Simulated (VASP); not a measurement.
Li: single point with PBEsol

Li:

```
Li
1.0
     1.71443    1.71443    1.71443
    -1.71443    1.71443    1.71443
    -1.71443   -1.71443    1.71443
Li
1
Direct
  0.00000 0.00000 0.00000
```

* Program: VASP 6.6.1
* Task: single point
* Functional: PBEsol
* Potentials or basis: VASP PAW PBE potentials, release 64 (Li_sv)
* Cutoff: 750 eV
* k mesh: 9 × 9 × 9
* Occupations: methfessel-paxton, width 0.05 eV
* Spin: no spin polarisation

```yaml
Pressure: -0.1 GPa
Band_gap_on_the_k_mesh: zero (an odd number of electrons rules out a gap without spin polarisation)
```

Levels at points of the mesh, in eV from the Fermi level:
```tsv
k point	band 1	band 2	band 3	band 4	band 5	band 6	band 7
(0.00, 0.00, 0.00)	-45.84	-3.52	14.74	14.74	14.74	19.48	19.48
```

Run time: 7.4 s on 1 thread of Intel(R) Xeon(R) Processor (Emerald Rapids), on a shared host, peak memory 0.14 GiB.

Caveat: the PAW data sets were made with another functional, which shifts forces and pressure a little.
